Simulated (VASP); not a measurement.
# MoS (F-43m) in VASP: further runs

Runs on MoS. Level: PBE+U. Tasks: single point.

Everything below comes from runs of VASP 6.6.1. Logs are shortened: lines on timing, memory, paths and dates and some standing lists are left out, and cuts for length are marked.

## (1) The cell of the first run

It takes space group F-43m (No. 216, cubic). The conventional cell has a = 5.525 Å, b = 5.525 Å, c = 5.525 Å, α = 90.00°, β = 90.00°, γ = 90.00°. Mo (site symmetry -43m) has 4 S at 2.39 Å within 3.2 Å. S (site symmetry -43m) has 4 Mo at 2.39 Å within 3.2 Å.

## (2) Single point, PBE+U

INCAR

```
SYSTEM = MoS
ALGO = Normal ; EDIFF = 1E-6
ENCUT = 520 ; GGA = PE
ISIF = 2 ; ISMEAR = 0
LASPH = .True. ; LCHARG = .False.
LDAU = .True. ; LDAUJ = 0 0
LDAUL = 2 -1 ; LDAUPRINT = 1
LDAUTYPE = 2 ; LDAUU = 4.38 0
LMAXMIX = 4 ; LREAL = .False.
LWAVE = .False. ; NBANDS = 17
NELM = 150 ; PREC = Accurate
SIGMA = 0.1
```

KPOINTS

```
k-points
0
Gamma
  12 12 12
  0 0 0
```

POSCAR

```
MoS
1.0
    0.0000000000      2.7622918738      2.7622918738
    2.7622918738      0.0000000000      2.7622918738
    2.7622918738      2.7622918738      0.0000000000
Mo S
1 1
Direct
    0.0000000000      0.0000000000      0.0000000000
    0.2500000000      0.2500000000      0.2500000000
```

Potentials or basis: VASP PAW PBE potentials, release 64 (Mo_sv, S).

Launch:

```console
> cat potpaw_PBE.64/Mo_sv/POTCAR potpaw_PBE.64/S/POTCAR > POTCAR
> mpirun -np 1 vasp_std > vasp.out
```

OUTCAR:

```text
SYSTEM = MoS
   EDIFF = 1E-6
   ENCUT = 520
   GGA = PE
   ISIF = 2
   ISMEAR = 0
   LASPH = .True.
   LREAL = .False.
   NELM = 150
   PREC = Accurate

 ion  position               nearest neighbor table
   1  0.000  0.000  0.000-   2 2.39   2 2.39   2 2.39   2 2.39
   2  0.250  0.250  0.250-   1 2.39   1 2.39   1 2.39   1 2.39

  LATTYP: Found a face centered cubic cell.
 ALAT       =     5.5245837476

  Lattice vectors:

 A1 = (   0.0000000000,   2.7622918738,   2.7622918738)
 A2 = (   2.7622918738,   0.0000000000,   2.7622918738)
 A3 = (   2.7622918738,   2.7622918738,   0.0000000000)

Analysis of symmetry for initial positions (statically):
=====================================================================
 Subroutine PRICEL returns:
 Original cell was already a primitive cell.

 Routine SETGRP: Setting up the symmetry group for a
 face centered cubic supercell.

 Subroutine GETGRP returns: Found 24 space group operations
 (whereof 24 operations were pure point group operations)
 out of a pool of 48 trial point group operations.

The static configuration has the point symmetry T_d .

Analysis of symmetry for dynamics (positions and initial velocities):
=====================================================================
 Subroutine PRICEL returns:
 Original cell was already a primitive cell.

 Routine SETGRP: Setting up the symmetry group for a
 face centered cubic supercell.

 Subroutine GETGRP returns: Found 24 space group operations
 (whereof 24 operations were pure point group operations)
 out of a pool of 48 trial point group operations.

The dynamic configuration has the point symmetry T_d .

 Subroutine INISYM returns: Found 24 space group operations
 (whereof 24 operations are pure point group operations),
 and found     1 'primitive' translations

----------------------------------------------------------------------------------------

                                     Primitive cell

  volume of cell :      42.1540

  direct lattice vectors                    reciprocal lattice vectors
     0.000000000  2.762291874  2.762291874    -0.181009112  0.181009112  0.181009112
     2.762291874  0.000000000  2.762291874     0.181009112 -0.181009112  0.181009112
     2.762291874  2.762291874  0.000000000     0.181009112  0.181009112 -0.181009112

  length of vectors
     3.906470631  3.906470631  3.906470631     0.313516979  0.313516979  0.313516979

  position of ions in fractional coordinates (direct lattice)
     0.000000000  0.000000000  0.000000000
     0.250000000  0.250000000  0.250000000

  ion indices of the primitive-cell ions
   primitive index   ion index
                 1           1
                 2           2

----------------------------------------------------------------------------------------

 KPOINTS: k-points

Automatic generation of k-mesh.
 Grid dimensions read from file:
 generate k-points for:   12   12   12

 Generating k-lattice:

  Cartesian coordinates                     Fractional coordinates (reciprocal lattice)
    -0.015084093  0.015084093  0.015084093     0.083333333  0.000000000  0.000000000
     0.015084093 -0.015084093  0.015084093     0.000000000  0.083333333  0.000000000
     0.015084093  0.015084093 -0.015084093     0.000000000  0.000000000  0.083333333

  Length of vectors
     0.026126415  0.026126415  0.026126415

  Shift w.r.t. Gamma in fractional coordinates (k-lattice)
     0.000000000  0.000000000  0.000000000

 Subroutine IBZKPT returns following result:
 ===========================================

 Found     72 irreducible k-points:

 Following reciprocal coordinates:
            Coordinates               Weight
  0.000000  0.000000  0.000000      1.000000
  0.083333  0.000000  0.000000      8.000000
  0.166667  0.000000  0.000000      8.000000
  0.250000  0.000000  0.000000      8.000000
  0.333333  0.000000  0.000000      8.000000
  0.416667  0.000000  0.000000      8.000000
[... 16 lines left out ...]
  0.500000  0.166667  0.000000     24.000000
 -0.416667  0.166667  0.000000     24.000000
 [... further k-points ...]
   k-points           NKPTS =     72   k-points in BZ     NKDIM =     72   number of bands    NBANDS=     17
   number of dos      NEDOS =    301   number of ions     NIONS =      2
   total plane-waves  NPLWV =  27000
   dimension x,y,z NGX =    30 NGY =   30 NGZ =   30
   dimension x,y,z NGXF=    60 NGYF=   60 NGZF=   60
   ions per type =               1   1
   NGX,Y,Z   is equivalent  to a cutoff of  12.77, 12.77, 12.77 a.u.
   NGXF,Y,Z  is equivalent  to a cutoff of  25.53, 25.53, 25.53 a.u.
 SYSTEM =  MoS
   PREC   = accura    normal or accurate (medium, high low for compatibility)
   ISTART =      0    job   : 0-new  1-cont  2-samecut
   ICHARG =      2    charge: 1-file 2-atom 10-const
   ISPIN  =      1    spin polarized calculation?
   LNONCOLLINEAR =      F non collinear calculations
   LSORBIT =      F    spin-orbit coupling
   LASPH  =      T    aspherical Exc in radial PAW
   ENCUT  =  520.0 eV  38.22 Ry    6.18 a.u.   7.26  7.26  7.26*2*pi/ulx,y,z
   NELM   =    150;   NELMIN=  2; NELMDL= -5     # of ELM steps
   EDIFF  = 0.1E-05   stopping-criterion for ELM
   LREAL  =      F    real-space projection
   EDIFFG = 0.1E-04   stopping-criterion for IOM
   NSW    =      0    number of steps for IOM
   IBRION =     -1    ionic relax: 0-MD 1-quasi-New 2-CG
   NFREE  =      0    steps in history (QN), initial steepest desc. (CG)
   ISIF   =      2    stress and relaxation
   ISYM   =      2    0-nonsym 1-usesym 2-fastsym
   POTIM  = 0.5000    time-step for ionic-motion
   TEBEG  =    0.0;   TEEND  =   0.0 temperature during run
   PSTRESS=    0.0 pullay stress
   NELECT =      20.0000    total number of electrons
   NUPDOWN=      -1.0000    fix difference up-down
   EMIN   =  10.00;   EMAX   =-10.00  energy-range for DOS
   EFERMI =   0.00;   METHOD = LEGACY
   ISMEAR =     0;   SIGMA  =   0.10  broadening in eV -4-tet -1-fermi 0-gaus
   EFERMI_NEDOS =   21; number of points for ismear=-14 and -15
   IALGO  =     38    algorithm
   IMIX   =      4    mixing-type and parameters
     AMIX     =   0.40;   BMIX     =  1.00
     AMIX_MAG =   1.60;   BMIX_MAG =  1.00
  volume/ion in A,a.u.               =      21.08       142.23
  Fermi-wavevector in a.u.,A,eV,Ry     =   1.276846  2.412890 22.182072  1.630336
  Thomas-Fermi vector in A             =   2.409479
   LORBIT       =      0    0 simple, 1 ext, 2 COOP (PROOUT), +10 PAW based schemes
 LDA+U is selected, type is set to LDAUTYPE =  2
   angular momentum for each species LDAUL =     2   -1
   U (eV)           for each species LDAUU =   4.4  0.0
   J (eV)           for each species LDAUJ =   0.0  0.0
   GGA     = PE    functional components
   LHFCALC =     F    Hartree Fock is set to
   AEXX    =    0.0000 exact exchange contribution
   IVDW    =     0    specifies the selected vdW correction
   LEPSILON=     F    determine dielectric tensor
   LRPA    =     F    only Hartree local field effects (RPA)
 non-spin polarized calculation
 Gauss-broadening in eV      SIGMA  =   0.10
  energy-cutoff  :      520.00
  volume of cell :       42.15
 maximum number of plane-waves:      1158
 NGX is ok and might be reduce to    30
   NGX = 15   NGY = 15   NGZ = 15

atom =   1  type =  1  l = 2

 onsite density matrix

spin component  1

  0.2732  0.0000  0.0000 -0.0000  0.0000
  0.0000  0.2732  0.0000 -0.0000  0.0000
  0.0000  0.0000  0.6031 -0.0000  0.0000
 -0.0000 -0.0000 -0.0000  0.2732  0.0000
  0.0000  0.0000  0.0000  0.0000  0.6031

spin component  2

  0.2732  0.0000  0.0000 -0.0000  0.0000
  0.0000  0.2732  0.0000 -0.0000  0.0000
  0.0000  0.0000  0.6031 -0.0000  0.0000
 -0.0000 -0.0000 -0.0000  0.2732  0.0000
  0.0000  0.0000  0.0000  0.0000  0.6031

 occupancies and eigenvectors

  o =  0.2732  v =  1.0000  0.0000  0.0000  0.0000  0.0000  0.0000  0.0000  0.0000  0.0000  0.0000      0.0000  0.0000  0.0000  0.0000  0.0000  0.0000  0.0000  0.0000  0.0000  0.0000
  o =  0.2732  v =  0.0000  0.0000  0.0000  0.0000  0.0000  1.0000  0.0000  0.0000  0.0000  0.0000      0.0000  0.0000  0.0000  0.0000  0.0000  0.0000  0.0000  0.0000  0.0000  0.0000
  o =  0.2732  v =  0.0000 -0.1722  0.0000 -0.9851 -0.0000  0.0000  0.0000  0.0000  0.0000  0.0000      0.0000  0.0000  0.0000  0.0000  0.0000  0.0000  0.0000  0.0000  0.0000  0.0000
  o =  0.2732  v =  0.0000  0.0000  0.0000  0.0000  0.0000  0.0000 -0.1722  0.0000 -0.9851 -0.0000      0.0000  0.0000  0.0000  0.0000  0.0000  0.0000  0.0000  0.0000  0.0000  0.0000
  o =  0.2732  v =  0.0000  0.0000  0.0000  0.0000  0.0000  0.0000 -0.9851  0.0000  0.1722  0.0000      0.0000  0.0000  0.0000  0.0000  0.0000  0.0000  0.0000  0.0000  0.0000  0.0000
  o =  0.2732  v =  0.0000 -0.9851  0.0000  0.1722  0.0000  0.0000  0.0000  0.0000  0.0000  0.0000      0.0000  0.0000  0.0000  0.0000  0.0000  0.0000  0.0000  0.0000  0.0000  0.0000
  o =  0.6031  v =  0.0000  0.0000  0.0000  0.0000  0.0000  0.0000  0.0000  0.9998 -0.0000 -0.0218      0.0000  0.0000  0.0000  0.0000  0.0000  0.0000  0.0000  0.0000  0.0000  0.0000
  o =  0.6031  v =  0.0000  0.0000  0.9998 -0.0000 -0.0218  0.0000  0.0000  0.0000  0.0000  0.0000      0.0000  0.0000  0.0000  0.0000  0.0000  0.0000  0.0000  0.0000  0.0000  0.0000
  o =  0.6031  v =  0.0000  0.0000  0.0000  0.0000  0.0000  0.0000 -0.0000 -0.0218 -0.0000 -0.9998      0.0000  0.0000  0.0000  0.0000  0.0000  0.0000  0.0000  0.0000  0.0000  0.0000
  o =  0.6031  v =  0.0000 -0.0000 -0.0218 -0.0000 -0.9998  0.0000  0.0000  0.0000  0.0000  0.0000      0.0000  0.0000  0.0000  0.0000  0.0000  0.0000  0.0000  0.0000  0.0000  0.0000

 number of electron      20.0000000 magnetization

 Free energy of the ion-electron system (eV)
  ---------------------------------------------------
  ext. energy  EPLUGINS =         0.00000000
  ---------------------------------------------------
  free energy    TOTEN  =        -9.79880788 eV

  energy without entropy =       -9.79021987  energy(sigma->0) =       -9.79451387

 E-fermi :   6.7775     XC(G=0): -10.3247

 val. band max:        6.7455786838   @ k =   0.5000   0.4167   0.0833
 cond. band min:       6.7868139287   @ k =   0.4167   0.4167   0.0000
 fundamental gap:      0.0412352450
 Fermi energy:         6.7775079429

 k-point     1 :       0.0000    0.0000    0.0000
  band No.  band energies     occupation
      1     -54.0701      2.00000
      2     -28.1859      2.00000
      3     -28.1859      2.00000
      4     -28.1859      2.00000
      5      -7.5718      2.00000
      6       2.0519      2.00000
[... 457 lines left out ...]
      4     -28.1978      2.00000
      5      -6.8130      2.00000
      6       1.4236      2.00000
[... 9 lines left out ...]
     16      15.8169      0.00000
     17      15.8214      0.00000

 [... further k-points ...]

------------------------ aborting loop because EDIFF is reached ----------------------------------------

  FORCE on cell =-STRESS in cart. coord.  units (eV):
  Direction    XX          YY          ZZ          XY          YZ          ZX
  --------------------------------------------------------------------------------------
  -------------------------------------------------------------------------------------
  Total       -1.1051381     -1.1051381     -1.1051381      0.0000000      0.0000000     -0.0000000
  in kB      -42.0037883    -42.0037883    -42.0037883      0.0000000      0.0000000     -0.0000000
  external PRESSURE =     -42.0037883 kB  Pullay stress =       0.0000000 kB

 VOLUME and BASIS-vectors are now :
 -----------------------------------------------------------------------------
  energy-cutoff  :      520.00
  volume of cell :       42.15
      direct lattice vectors                 reciprocal lattice vectors
     0.000000000  2.762291874  2.762291874    -0.181009112  0.181009112  0.181009112
     2.762291874  0.000000000  2.762291874     0.181009112 -0.181009112  0.181009112
     2.762291874  2.762291874  0.000000000     0.181009112  0.181009112 -0.181009112

 POSITION                                       TOTAL-FORCE (eV/Angst)
 -----------------------------------------------------------------------------------
      0.00000      0.00000      0.00000        -0.000000     -0.000000     -0.000000
      1.38115      1.38115      1.38115         0.000000      0.000000      0.000000
 -----------------------------------------------------------------------------------
    total drift:                               -0.000000     -0.000000     -0.000000

  FREE ENERGIE OF THE ION-ELECTRON SYSTEM (eV)
  ---------------------------------------------------
  free  energy   TOTEN  =        -9.7988078761 eV

  energy  without entropy=       -9.7902198662  energy(sigma->0) =       -9.79451387
```

Run time: 33 s. Hardware: 1 thread of Intel Xeon 6975P-C (Granite Rapids), shared host; peak memory 0.19 GiB.

What came out:

- Free energy: -9.7988 eV
- Pressure: -4.2 GPa
- Band gap on the k mesh: zero (band 10 reaches 6.82 eV, above the bottom of band 11 at 6.73 eV)

Eigenvalues of the final occupation matrices:
```csv
site,spin,trace,eigenvalues
site 1 d,1,2.03,0.27 0.27 0.27 0.60 0.60
site 1 d,2,2.03,0.27 0.27 0.27 0.60 0.60
```

Caveat: U without spin polarisation on a metal has little footing.

## (3) Single point, PBE+U

This run uses another cell than the first one, of 22.58 Å³/atom, 1.071 times its volume.

INCAR

```
SYSTEM = MoS
ALGO = Normal ; EDIFF = 1E-7
ENCUT = 520 ; GGA = PE
ISIF = 2 ; ISMEAR = 0
LASPH = .TRUE. ; LCHARG = .FALSE.
LDAU = .TRUE. ; LDAUJ = 0 0
LDAUL = 2 -1 ; LDAUPRINT = 1
LDAUTYPE = 2 ; LDAUU = 4.38 0
LMAXMIX = 4 ; LREAL = .FALSE.
LWAVE = .FALSE. ; NBANDS = 17
NELM = 150 ; PREC = Accurate
SIGMA = 0.1
```

KPOINTS

```
k-points
0
G
  12 12 12
  0 0 0
```

POSCAR

```
MoS
1.0
    0.0000000000      2.8262586626      2.8262586626
    2.8262586626      0.0000000000      2.8262586626
    2.8262586626      2.8262586626      0.0000000000
Mo S
1 1
Direct
    0.0000000000      0.0000000000      0.0000000000
    0.2500000000      0.2500000000      0.2500000000
```

Potentials or basis: VASP PAW PBE potentials, release 64 (Mo_sv, S).

Launch:

```console
> cat potpaw_PBE.64/Mo_sv/POTCAR potpaw_PBE.64/S/POTCAR > POTCAR
> mpirun -np 1 vasp_std > vasp.out
```

It took 26 s on 1 thread of Intel Xeon 6975P-C (Granite Rapids), shared host; peak memory 0.2 GiB.

It converged, with:

| Property | Result |
| --- | --- |
| Free energy | -9.6889 eV |
| Pressure | -7.1 GPa |

Levels at points of the mesh, in eV from the Fermi level:
```tsv
k point	band 8	band 9	band 10	band 11	band 12	band 13
(0.00, 0.00, 0.00)	-4.24	-0.77	-0.77	1.34	4.53	4.53
(0.50, 0.00, 0.00)	-4.06	-0.24	-0.24	1.02	2.81	2.81
(0.50, 0.50, 0.00)	-3.51	-0.54	-0.07	0.01	1.87	1.87
```

Eigenvalues of the final occupation matrices:
| site | spin | trace | eigenvalues |
| --- | --- | --- | --- |
| site 1 d | 1 | 2.00 | 0.23 0.23 0.23 0.65 0.65 |
| site 1 d | 2 | 2.00 | 0.23 0.23 0.23 0.65 0.65 |

Caveat: U without spin polarisation on a metal has little footing.

## (4) Single point, PBE+U

This run uses another cell than the first one, of 22.66 Å³/atom, 1.075 times its volume.

INCAR

```
PREC = Accurate
ENCUT = 520
EDIFF = 1E-6
ISMEAR = 0
SIGMA = 0.1
LREAL = False
LASPH = True
NELM = 150
ALGO = Normal
ISIF = 2
LWAVE = False
LCHARG = True
LMAXMIX = 4
LDAU = True
LDAUTYPE = 2
LDAUL = 2 -1
LDAUU = 4.38 0
LDAUJ = 0 0
LDAUPRINT = 1
GGA = PE
LELF = True
LVHAR = True
NBANDS = 17
```

KPOINTS

```
Automatic mesh
0
Gamma
  12 12 12
```

POSCAR

```
MoS
1.0
    0.0000000000      2.8296912631      2.8296912631
    2.8296912631      0.0000000000      2.8296912631
    2.8296912631      2.8296912631      0.0000000000
Mo S
1 1
Direct
    0.0000000000      0.0000000000      0.0000000000
    0.2500000000      0.2500000000      0.2500000000
```

Launch:

```console
> cat potpaw_PBE.64/Mo_sv/POTCAR potpaw_PBE.64/S/POTCAR > POTCAR
> mpirun -np 1 vasp_std > vasp.out
```

Run time: 26 s. Hardware: 1 thread of Intel Xeon 6975P-C (Granite Rapids), shared host; peak memory 0.2 GiB.

It converged, with:

```
Free energy : -9.6816 eV
Pressure    : -7.2 GPa
```

Levels at points of the mesh, in eV from the Fermi level:
```
           k point  band 7  band 8  band 9  band 10  band 11  band 12  band 13  band 14
(0.00, 0.00, 0.00)   -4.22   -4.22   -0.77    -0.77     1.34     4.53     4.53     4.53
(0.50, 0.00, 0.00)   -4.04   -4.04   -0.24    -0.24     1.04     2.82     2.82     4.14
(0.50, 0.50, 0.00)   -3.50   -3.50   -0.52    -0.07     0.01     1.89     1.89     6.52
```

Eigenvalues of the final occupation matrices:
```csv
site,spin,trace,eigenvalues
site 1 d,1,2.00,0.23 0.23 0.23 0.66 0.66
site 1 d,2,2.00,0.23 0.23 0.23 0.66 0.66
```

Caveat: U without spin polarisation on a metal has little footing.

[end of part 1 of 2]
